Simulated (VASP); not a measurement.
Cd3TeO2:

```
Cd Te O
1.0
     6.33897    0.00000    0.00000
    -3.16948    5.48971    0.00000
     0.00000    0.00000    3.46379
Cd Te O
3 1 2
Direct
  0.00000 0.50000 0.50000
  0.50000 0.00000 0.50000
  0.50000 0.50000 0.50000
  0.00000 0.00000 0.00000
  0.66667 0.33333 0.00000
  0.33333 0.66667 0.00000
```

The cell was generated, and may not be a known phase.

```yaml
Program: VASP 6.6.1
Task: relaxation of cell and atoms
Functional: PBE
Potentials_or_basis: VASP PAW PBE potentials, release 64 (Cd, Te, O)
Cutoff: 600 eV
k_mesh: 3 × 3 × 6
Occupations: gaussian, width 0.1 eV
Spin: no spin polarisation
```

At the start: pressure -6.8 GPa; volume 20.09 Å³/atom.

Question: Where does the relaxation end?

Answer: Over 7 steps the energy falls by 69.6 meV/atom and the volume is 18.44 Å³/atom (-8.2 %); space group P6/mmm (No. 191, to 0.1 Å) before and after.

The path:
```tsv
step	energy change (eV)	largest force (eV/Å)	pressure (GPa)	volume (Å³)
1	0.0000	0.0000	-6.77	120.54
2	-0.3672	0.0000	3.47	106.19
3	-0.3944	0.0000	0.87	108.85
4	-0.3943	0.0000	0.67	109.08
5	-0.4114	0.0000	0.19	110.10
6	-0.4171	0.0000	-0.26	111.14
7	-0.4174	0.0000	0.15	110.65
```

Final structure:
```cif
data_structure
_symmetry_space_group_name_H-M 'P 1'
_symmetry_Int_Tables_number 1
_cell_length_a 6.3271
_cell_length_b 6.3271
_cell_length_c 3.1918
_cell_angle_alpha 90.000
_cell_angle_beta 90.000
_cell_angle_gamma 120.000
_cell_volume 110.65
loop_
_atom_site_label
_atom_site_type_symbol
_atom_site_fract_x
_atom_site_fract_y
_atom_site_fract_z
_atom_site_occupancy
Cd1 Cd 0.00000 0.50000 0.50000 1
Cd2 Cd 0.50000 0.00000 0.50000 1
Cd3 Cd 0.50000 0.50000 0.50000 1
Te1 Te 0.00000 0.00000 0.00000 1
O1 O 0.66667 0.33333 0.00000 1
O2 O 0.33333 0.66667 0.00000 1
```

Caveat: the k points lie up to 0.38 Å⁻¹ apart in the final cell.

Cost: the PBE cell relaxation behind this (6 atoms in its input) took 7 min of wall time on one MPI rank of Intel Xeon Platinum 8259CL (Skylake/Cascade Lake). Launch command: `mpirun -np 1 vasp_std > vasp.out`. The host was shared, so the time is rough.
